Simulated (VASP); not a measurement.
CuI: single point with r2SCAN

Crystal: CuI.

```
Cu I
1.0
     0.00000    2.81507    2.81507
     2.81507    0.00000    2.81507
     2.81507    2.81507    0.00000
Cu I
1 1
Direct
  0.75000 0.75000 0.75000
  0.00000 0.00000 0.00000
```

| Item | Value |
| --- | --- |
| Program | VASP 6.6.1 |
| Task | single point |
| Functional | r2SCAN |
| Potentials or basis | VASP PAW PBE potentials, release 64 (Cu, I) |
| Cutoff | 520 eV |
| k mesh | 6 × 6 × 6 |
| Occupations | gaussian, width 0.01 eV |
| Spin | no spin polarisation |

```json
{
 "Pressure": "14.8 GPa",
 "Band gap on the k mesh": "2.38 eV"
}
```

Levels at points of the mesh, in eV from the valence-band top:
```csv
k point,band 7,band 8,band 9,band 10,band 11,band 12
"(0.00, 0.00, 0.00)",0.00,0.00,0.00,2.38,4.90,4.90
"(0.50, 0.00, 0.00)",-2.90,-1.16,-1.16,2.73,5.51,5.51
"(0.50, 0.50, 0.00)",-2.86,-2.48,-2.48,2.45,2.91,11.63
```

It took 77 s on 1 thread of Intel(R) Xeon(R) Platinum 8259CL CPU @ 2.50GHz (Skylake/Cascade Lake) (shared host), peak memory 0.17 GiB.

Caveat: the cell stands under pressure; the PAW data sets were made with another functional, which shifts forces and pressure a little; spin-orbit coupling is left out, which moves the levels of the heavy elements. A k mesh can miss the band edges.
